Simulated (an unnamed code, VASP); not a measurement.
One calculation of KCl, two programs

```
CELL_PARAMETERS angstrom
7.67840 0.00000 0.00000
0.00000 7.67840 0.00000
0.00000 0.00000 7.67840
ATOMIC_POSITIONS crystal
K 0.00000 0.00000 0.00000
K 0.00000 0.00000 0.50000
K 0.00000 0.50000 0.00000
K 0.00000 0.50000 0.50000
K 0.50000 0.00000 0.00000
K 0.50000 0.00000 0.50000
K 0.50000 0.50000 0.00000
K 0.50000 0.50000 0.50000
Cl 0.25000 0.25000 0.25000
Cl 0.25000 0.25000 0.75000
Cl 0.25000 0.75000 0.25000
Cl 0.25000 0.75000 0.75000
Cl 0.75000 0.25000 0.25000
Cl 0.75000 0.25000 0.75000
Cl 0.75000 0.75000 0.25000
Cl 0.75000 0.75000 0.75000
```

Alike in both runs: task single point; functional LDA; k mesh 2 × 2 × 2; no spin polarisation.

|  | VASP | unnamed code |
| --- | --- | --- |
| version | VASP 6.6.1 | unnamed code |
| potentials or method | VASP PAW LDA potentials, release 64 (K_sv, Cl), cutoff 500 eV | plane waves, PAW |
| occupations | gaussian, width 0.01 eV | fixed |
| valence electrons in the cell | 128 | 128 |

```tsv
	VASP	unnamed code	unnamed code less VASP
gap on the k mesh at the Fermi level (eV)	4.37	4.36	-0.006
```

LDA's correlation is that of Perdew and Zunger in VASP and of Perdew and Wang (1992) in the unnamed code.
